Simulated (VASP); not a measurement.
A run of VASP 6.6.1 is set up as follows.

The input INCAR:

```
SYSTEM = Pd
  ALGO = Normal
  EDIFF = 1E-8
  ENCUT = 630
  GGA = RP
  GGA_COMPAT = .FALSE.
  IBRION = 6
  ISIF = 3
  ISMEAR = 0
  IVDW = 12
  LASPH = .TRUE.
  LCHARG = .FALSE.
  LREAL = .FALSE.
  LWAVE = .FALSE.
  NELM = 120
  NFREE = 2
  NSW = 1
  POTIM = 0.015
  PREC = Accurate
  SIGMA = 0.1
```

The input KPOINTS:

```
k-points
0
G
  7 7 7
  0 0 0
```

File POSCAR:

```
Pd
1.0
    0.0000000000      2.0968035600      2.0968035600
    2.0968035600      0.0000000000      2.0968035600
    2.0968035600      2.0968035600      0.0000000000
Pd
1
Direct
    0.0000000000      0.0000000000      0.0000000000
```

Potentials or basis: VASP PAW PBE potentials, release 64 (Pd_sv_GW).

The run is started by

```console
$ cat potpaw_PBE.64/Pd_sv_GW/POTCAR > POTCAR
$ mpirun -np 1 vasp_std > vasp.out
```

(1) What does it give for the elastic constants C11, C12, C44?

(2) What does it give for the Voigt bulk modulus?

(3) Predict the dispersion energy per atom.

Answers

(1) 29, 6, 40 GPa.

(2) 13 GPa.

(3) -2.660 eV.

On the elastic constants: the cell is under a tension of 45.4 GPa (a pressure of −45.4 GPa), the mean of the first three numbers on the first "in kB" line of OUTCAR. VASP's IBRION = 6 tables leave the pressure out of the nine constants of the upper-left block (C11, C12, …, C33). This is a convention, and it matters only for a stressed cell: the moduli and the test of stability need the slopes of stress against strain, which include it. So 45.4 GPa was taken from those nine, and the others, such as C44, are unchanged. That makes C11 29 GPa in place of 74, and the Voigt bulk modulus 13 GPa in place of 59.

Caveat: the k points lie up to 0.37 Å⁻¹ apart; the cell is under stress, which shifts elastic constants; three body term missing; the dispersion term is far too large for a dense solid, which distorts pressure and volume; the PAW data sets were made with another functional, which shifts forces and pressure a little.

Time and hardware: the RPBE+D3(BJ) elastic-constant run behind this needed 3.1 min of wall time on one MPI rank of AMD EPYC 7R13 (Zen 3). The host was shared with other jobs, which can slow a run.
